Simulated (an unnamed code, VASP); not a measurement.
Bi: VASP beside the unnamed code

Contents of INCAR:

```
SYSTEM = Bi
PREC = Accurate
ENCUT = 520
EDIFF = 1E-6
ISMEAR = 0
SIGMA = 0.15
LREAL = .False.
LASPH = .True.
NELM = 100
ALGO = Fast
ISIF = 2
LWAVE = .False.
LCHARG = .True.
GGA = PE
LELF = .True.
LVHAR = .True.
NBANDS = 22
```

The input KPOINTS:

```
Automatic mesh
0
Gamma
  12 12 12
  0 0 0
```

Contents of POSCAR:

```
Bi
1.0
    2.2363319813      1.2911468714      4.0847253851
   -2.2363319813      1.2911468714      4.0847253851
    0.0000000000     -2.5822937427      4.0847253851
Bi
2
Direct
    0.2338900000      0.2338900000      0.2338900000
    0.7661100000      0.7661100000      0.7661100000
```

Input for the unnamed code:

```yaml
crystal:
  lattice:
    - [2.2363319813, 1.2911468714, 4.0847253851]
    - [-2.2363319813, 1.2911468714, 4.0847253851]
    - [0.0, -2.5822937427, 4.0847253851]
  atoms:
    - { symbol: Bi, position: [0.23389, 0.23389, 0.23389] }
    - { symbol: Bi, position: [0.76611, 0.76611, 0.76611] }
basis:
  ecutwfc: 420
kpoints:
  mp_grid: { grid: [12, 12, 12] }
hamiltonian:
  xc: pbe
scf:
  occupations: { method: gaussian, width: 0.15 }
output:
  forces: true
  stress: true
  eigenvalues: true
```

Alike in both runs: task single point; functional PBE; k mesh 12 × 12 × 12; occupations gaussian, width 0.15 eV; no spin polarisation.

```csv
,VASP,unnamed code
version,VASP 6.6.1,unnamed code
potentials or method,"VASP PAW PBE potentials, release 64 (Bi_d)","scalar-relativistic, plane waves, PAW"
plane-wave cutoff (eV),520,420
valence electrons in the cell,30,30
```

VASP gave:

| Item | Value |
| --- | --- |
| gap on the k mesh at the Fermi level (eV) | none |
| pressure (GPa) | 2.0 |
| traceless stress, the component that is largest in VASP (GPa) | -0.75 |
| rms of the force components (eV/Å) | 0.072 |

Question: Which values does the unnamed code return?

Answer: gap on the k mesh at the Fermi level (eV): none; pressure (GPa): 2.0; traceless stress, the component that is largest in VASP (GPa): -0.76; rms of the force components (eV/Å): 0.067.

Atom by atom the forces differ by 0.005 eV/Å (rms over components). A gap of «none» marks a metal or a gap that the smearing closes. The functional is the same, so the differences come from potentials, cutoffs and numerics.

Spin-orbit coupling is off throughout.

How long it took:

|  | VASP | unnamed code |
| --- | --- | --- |
| wall time | not given | 11 s |
| run on | 1 core | 1 thread |
| processor | Intel Xeon 8259CL | Arm Neoverse V2 |
| launch command | `mpirun -np 1 vasp_std > vasp.out` | `dft run input.yaml --threads 1 --pin off --max-ram 2560MiB --backend cpu --events-out ev --progress --plain --runs-dir out` |

Each time is that of a single run on a host shared with other jobs, which can slow it. A run may also have computed things that aren't shown. The unnamed code was a development build.
